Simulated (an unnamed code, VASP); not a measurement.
One calculation of ZnSe2, two programs

```
Zn Se
1.0
    -2.22137    4.58540    3.46578
     2.22137   -4.58540    3.46578
     2.22137    4.58540   -3.46578
Zn Se
2 4
Direct
  0.25000 0.25000 0.00000
  0.75000 0.75000 0.00000
  0.88889 0.65801 0.54691
  0.11111 0.34199 0.45309
  0.38889 0.84199 0.23088
  0.61111 0.15801 0.76912
```

Alike in both runs: functional PBE; k mesh 8 × 8 × 8; occupations gaussian, width 0.02 eV; no spin polarisation.

The unnamed code relaxed the structure, and its values are those at the end. VASP's run is a single point on that final structure, the one shown.

```csv
,VASP,unnamed code
version,VASP 6.6.1,unnamed code
potentials or method,"VASP PAW PBE potentials, release 64 (Zn, Se), cutoff 520 eV","scalar-relativistic, plane waves, PAW"
valence electrons in the cell,48,88
```

```tsv
	VASP	unnamed code	unnamed code less VASP
gap on the k mesh at the Fermi level (eV)	0.85	0.86	+0.002
least direct gap on the mesh (eV)	1.33	1.33	+0.005
pressure (GPa)	0.2	0.0	-0.17
rms of the force components (eV/Å)	0.014	0.000	-0.0134
```

VASP's potentials hold 48 valence electrons a cell and the unnamed code's 88, so a difference there can come from the potentials and not from the codes.

Time and hardware:

- unnamed code: 204 s of wall time on 1 thread of an Intel Xeon at 2.7 GHz, started by `dft run input.yaml --threads 1 --pin off --max-ram 2560MiB --backend cpu --events-out ev --progress --plain --runs-dir out`.

Each time is that of a single run on a shared host, so it is rough. The unnamed code's time covers its whole relaxation, of 6 steps. The unnamed code was a development build. These times show the scale of the cost.
